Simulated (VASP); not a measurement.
Set up this calculation in VASP 6.6.1, as the native input.

```
Task                   : single point
Functional             : PBE
Dispersion             : D3(BJ)
Potentials or basis    : VASP PAW PBE potentials, release 64 (As, Sb)
Cutoff                 : 400 eV
k mesh                 : 9 × 9 × 1
Occupations            : gaussian, width 0.02 eV
Spin                   : no spin polarisation
Dipole correction      : yes
Further INCAR settings : ALGO = Normal; EDIFF = 1e-06; NBANDS = 12; NELMDL = -8
```

The structure of SbAs lies in POSCAR:

```
SbAs
1.0
    3.8920000000      0.0000000000      0.0000000000
   -1.9460000000      3.3705708715      0.0000000000
    0.0000000000      0.0000000000     28.0000000000
As Sb
1 1
Direct
    0.3333333333      0.6666666667      0.5232500000
    0.6666666667      0.3333333333      0.4767500000
```

One way to write it, as run:

INCAR

```
SYSTEM = SbAs
PREC = Accurate
ENCUT = 400
EDIFF = 1E-6
ISMEAR = 0
SIGMA = 0.02
LREAL = .False.
LASPH = .True.
NELM = 120
ALGO = Normal
ISIF = 2
LWAVE = .False.
LCHARG = .True.
LDIPOL = .True.
IDIPOL = 3
DIPOL = 0.5 0.5 0.500
GGA = PE
IVDW = 12
LELF = .True.
LVHAR = .True.
LVACPOTAV = .True.
NBANDS = 12
GGA_COMPAT = .False.
NELMDL = -8
```

KPOINTS

```
regular mesh
0
Gamma
  9 9 1
  0 0 0
```

Potentials or basis: VASP PAW PBE potentials, release 64 (As, Sb).

Run with:

```bash
$ cat potpaw_PBE.64/As/POTCAR potpaw_PBE.64/Sb/POTCAR > POTCAR
$ mpirun -np 1 vasp_std > vasp.out
```

Results of the run:

- Largest force: 2.272 eV/Å
- Band gap on the k mesh: 0.89 eV (least direct gap 0.96 eV)
- Dispersion energy per atom: -0.219 eV

Caveat: spin-orbit coupling is left out, which moves the levels of the heavy elements.

Wall time 35 s on 1 thread of Intel(R) Xeon(R) 6975P-C (Granite Rapids), on a shared host, peak memory 0.39 GiB.
